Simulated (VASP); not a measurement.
Input of a VASP 6.6.1 run:

File INCAR:

```
ALGO     = Normal         # electronic algorithm
EDIFF    = 1E-6           # SCF threshold, eV
ENCUT    = 520            # plane-wave cutoff, eV
GGA      = PE             # functional
ISIF     = 2              # what is computed and relaxed
ISMEAR   = -1             # smearing method
LASPH    = True           # aspherical terms in the spheres
LCHARG   = False          # write CHGCAR
LREAL    = False          # projectors in reciprocal space
LWAVE    = False          # write WAVECAR
NBANDS   = 44             # bands
NELM     = 100            # most SCF steps
PREC     = Accurate       # precision mode
SIGMA    = 0.1            # smearing width, eV
```

KPOINTS

```
k-points
0
Gamma
  3 3 3
```

POSCAR

```
ZnSnIr2S4
1.0
    0.0412520000      5.5959090000     -0.0112960000
    5.5270440000      0.0412520000      0.0133010000
    2.7708700000      2.8298580000     -5.5552570000
Ir Zn S Sn
2 1 4 1
Direct
    0.0084534647      0.9944649138      0.0037731625
    0.7393326057      0.2342244061      0.5035149441
    0.2511456080      0.7553721585      0.4933856821
    0.4876140810      0.4718340919      0.0137946411
    0.3796529626      0.8906052927      0.7522784961
    0.0966596355      0.0965532101      0.2652862661
    0.8891476765      0.3819640668      0.7375408000
    0.6254817077      0.6416986502      0.2553735664
```

Potentials or basis: VASP PAW PBE potentials, release 64 (Ir, Zn, S, Sn_d).

The run is started by

```sh
$ cat potpaw_PBE.64/Ir/POTCAR potpaw_PBE.64/Zn/POTCAR potpaw_PBE.64/S/POTCAR potpaw_PBE.64/Sn_d/POTCAR > POTCAR
$ mpirun -np 1 vasp_std > vasp.out
```

(1) Predict the largest force.

(2) Estimate the pressure.

Answers

(1) 4.669 eV/Å.

(2) 2.8 GPa.

Caveat: the k points lie up to 0.42 Å⁻¹ apart; forces of over 1 eV/Å act on the atoms, so gaps and moduli don't describe the material at rest.

Timing: the PBE single point behind this (8 atoms in its input) took 2.4 min of wall time on one MPI rank of Intel Xeon Platinum 8488C (Sapphire Rapids). The host was shared with other jobs.
